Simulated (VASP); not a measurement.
Set up this calculation in VASP 6.6.1, as the native input.

```yaml
Task: single point
Functional: PBE
Potentials_or_basis: VASP PAW PBE potentials, release 64 (Sn_d, Bi_d, O)
Cutoff: 600 eV
k_mesh: 5 × 5 × 4
Occupations: gaussian, width 0.2 eV
Spin: no spin polarisation
Dipole_correction: no
Further_INCAR_settings: ALGO = Normal; EDIFF = 1e-06; NBANDS = 28
```

The structure of SnBiO2 lies in POSCAR:

```
SnBiO2
1.0
    3.6639962700      0.0000000000      0.0000000000
    0.0000000000      3.6639962700      0.0000000000
    0.0000000000      0.0000000000      5.2021840000
Sn Bi O
1 1 2
Direct
    0.5000000000      0.5000000000      0.5000000000
    0.0000000000      0.0000000000      0.0000000000
    0.0000000000      0.0000000000      0.5000000000
    0.5000000000      0.5000000000      0.0000000000
```

The cell was generated, and may not be a known phase.

One way to write it, as run:

INCAR

```
SYSTEM = SnBiO2
PREC     = Accurate       ! precision mode
ENCUT    = 600            ! plane-wave cutoff, eV
EDIFF    = 1E-6           ! SCF threshold, eV
ISMEAR   = 0              ! smearing method
SIGMA    = 0.2            ! smearing width, eV
LREAL    = .FALSE.        ! projectors in reciprocal space
LASPH    = .TRUE.         ! aspherical terms in the spheres
NELM     = 120            ! most SCF steps
ALGO     = Normal         ! electronic algorithm
ISIF     = 2              ! what is computed and relaxed
LWAVE    = .FALSE.        ! write WAVECAR
LCHARG   = .TRUE.         ! write CHGCAR
GGA      = PE             ! functional
LELF     = .TRUE.         ! ELF
LVHAR    = .TRUE.       
NBANDS   = 28             ! bands
GGA_COMPAT= .FALSE.
```

KPOINTS

```
Automatic mesh
0
G
  5 5 4
  0 0 0
```

Potentials or basis: VASP PAW PBE potentials, release 64 (Sn_d, Bi_d, O).

The run is started by

```sh
$ cat potpaw_PBE.64/Sn_d/POTCAR potpaw_PBE.64/Bi_d/POTCAR potpaw_PBE.64/O/POTCAR > POTCAR
$ mpirun -np 1 vasp_std > vasp.out
```

Results of the run:

The pressure is -0.1 GPa and the band gap on the k mesh is zero (an odd number of electrons rules out a gap without spin polarisation).

Caveat: spin-orbit coupling is left out, which moves the levels of the heavy elements; an odd number of electrons without spin polarisation forces a metal; a magnetic or distorted state may lie lower.

Wall time 41 s on 1 thread of Intel(R) Xeon(R) Processor (Emerald Rapids), on a shared host, peak memory 0.21 GiB.
